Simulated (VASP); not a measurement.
CsI:

```xyz
2
Lattice="4.5667 0.0000 0.0000 0.0000 4.5667 0.0000 0.0000 0.0000 4.5667" Properties=species:S:1:pos:R:3 pbc="T T T"
Cs    0.0000    0.0000    0.0000
I     2.2833    2.2833    2.2833
```

Base run:

| Quantity | Value |
| --- | --- |
| Program | VASP 6.6.1 |
| Functional | RPBE |
| Dispersion | D3(BJ) |
| Potentials or basis | VASP PAW PBE potentials, release 64 (Cs_sv, I) |
| Cutoff | 500 eV |
| k mesh | 6 × 6 × 6 |
| Occupations | fermi-dirac, width 0.05 eV |
| Spin | no spin polarisation |

Its results: band gap on the k mesh 4.16 eV, indirect (least direct gap 4.24 eV); pressure -6.1 GPa.

The run is repeated on the same cell with these changes: functional from RPBE to revPBE; dispersion from D3(BJ) to D4. What comes out?

Band gap on the k mesh 4.10 eV, indirect (least direct gap 4.19 eV); pressure 0.8 GPa.

Several settings changed at once, so the effect can't be laid on one alone.

Caveats: the PAW data sets were made with another functional, which shifts forces and pressure a little; spin-orbit coupling is left out, which moves the levels of the heavy elements.

A k mesh can miss the band edges.

Wall time of the runs with 2 atoms in the input: RPBE+D3(BJ) single point, 11 s; revPBE+D4 single point, 11 s. They ran on one MPI rank of Intel Xeon 6975P-C (Granite Rapids). Launch command: `mpirun -np 1 vasp_std > vasp.out`. This isn't a like-for-like benchmark. The hosts were shared, so the times are rough.
